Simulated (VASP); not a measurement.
Input of a VASP 6.6.1 run:

Contents of INCAR:

```
SYSTEM = AlC3
PREC = Accurate ; ENCUT = 600
EDIFF = 1E-6 ; ISMEAR = -1
SIGMA = 0.05 ; LREAL = .False.
LASPH = .True. ; NELM = 120
ALGO = Normal ; ISIF = 2
LWAVE = .False. ; LCHARG = .False.
GGA = PE ; NBANDS = 16
GGA_COMPAT = .False.
```

KPOINTS

```
regular mesh
0
Gamma
  8 8 8
  0 0 0
```

Contents of POSCAR:

```
AlC3
1.0
    3.2102649230      0.0000000000      0.0000000000
    0.0000000000      3.2102649230      0.0000000000
    0.0000000000      0.0000000000      3.2102649230
Al C
1 3
Direct
    0.0000000000      0.0000000000      0.0000000000
    0.0000000000      0.5000000000      0.5000000000
    0.5000000000      0.0000000000      0.5000000000
    0.5000000000      0.5000000000      0.0000000000
```

Potentials or basis: VASP PAW PBE potentials, release 64 (Al, C).

Run with:

```sh
$ cat potpaw_PBE.64/Al/POTCAR potpaw_PBE.64/C/POTCAR > POTCAR
$ mpirun -np 1 vasp_std > vasp.out
```

Problem. Predict the band gap on the k mesh.

Solution. Zero (an odd number of electrons rules out a gap without spin polarisation).

Problem. Estimate the pressure.

Solution. 0.0 GPa.

Caveat: an odd number of electrons without spin polarisation forces a metal; a magnetic or distorted state may lie lower.

The PBE single point behind this (4 atoms in its input) took 20 s of wall time on one MPI rank of Intel Xeon 8481C. The host was shared with other jobs, which can slow a run.
